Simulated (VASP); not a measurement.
Here is a VASP 6.6.1 calculation.

The input INCAR:

```
SYSTEM = Ge3P5
PREC = Accurate
ENCUT = 500
EDIFF = 1E-7
ISMEAR = 0
SIGMA = 0.2
LREAL = .FALSE.
LASPH = .TRUE.
NELM = 120
ALGO = Normal
ISIF = 3
LWAVE = .FALSE.
LCHARG = .FALSE.
GGA = PE
IBRION = 2
NSW = 36
EDIFFG = -0.08
GGA_COMPAT = .FALSE.
NELMIN = 4
```

The input KPOINTS:

```
Automatic mesh
0
G
  3 3 3
  0 0 0
```

POSCAR

```
Ge3P5
1.0
    5.5285555800      0.0000000000      0.0000000000
    0.0000000000      5.5285555800      0.0000000000
    0.0000000000      0.0000000000      5.5285555800
Ge P
3 5
Direct
    0.5000000000      0.0000000000      0.0000000000
    0.0000000000      0.5000000000      0.0000000000
    0.0000000000      0.0000000000      0.5000000000
    0.0000000000      0.5000000000      0.5000000000
    0.5000000000      0.0000000000      0.5000000000
    0.5000000000      0.5000000000      0.0000000000
    0.5000000000      0.5000000000      0.5000000000
    0.0000000000      0.0000000000      0.0000000000
```

Potentials or basis: VASP PAW PBE potentials, release 64 (Ge_d, P).

The run is started by

```sh
$ cat potpaw_PBE.64/Ge_d/POTCAR potpaw_PBE.64/P/POTCAR > POTCAR
$ mpirun -np 1 vasp_std > vasp.out
```

Problem. What does it give for the relaxed volume?

Solution. 17.03 Å³/atom.

Problem. Estimate the space group after relaxing (to 0.1 Å).

Solution. Pm-3m (No. 221).

The path:
| step | energy change (eV) | largest force (eV/Å) | pressure (GPa) | volume (Å³) |
| --- | --- | --- | --- | --- |
| 1 | 0.0000 | 0.0000 | -12.19 | 168.98 |
| 2 | -1.4863 | 0.0000 | 2.69 | 132.66 |
| 3 | -1.5161 | 0.0000 | 0.05 | 136.26 |

Caveat: the k points lie up to 0.41 Å⁻¹ apart in the final cell, too coarse for converged energies and pressures of a metal; the volume moved by over 15 % at a fixed basis, so the end points are rough; an odd number of electrons without spin polarisation forces a metal; a magnetic or distorted state may lie lower.

Cost: the PBE cell relaxation behind this (8 atoms in its input) took 1.7 min on one MPI rank of Intel Xeon 8481C. The host was shared, so the time is rough.
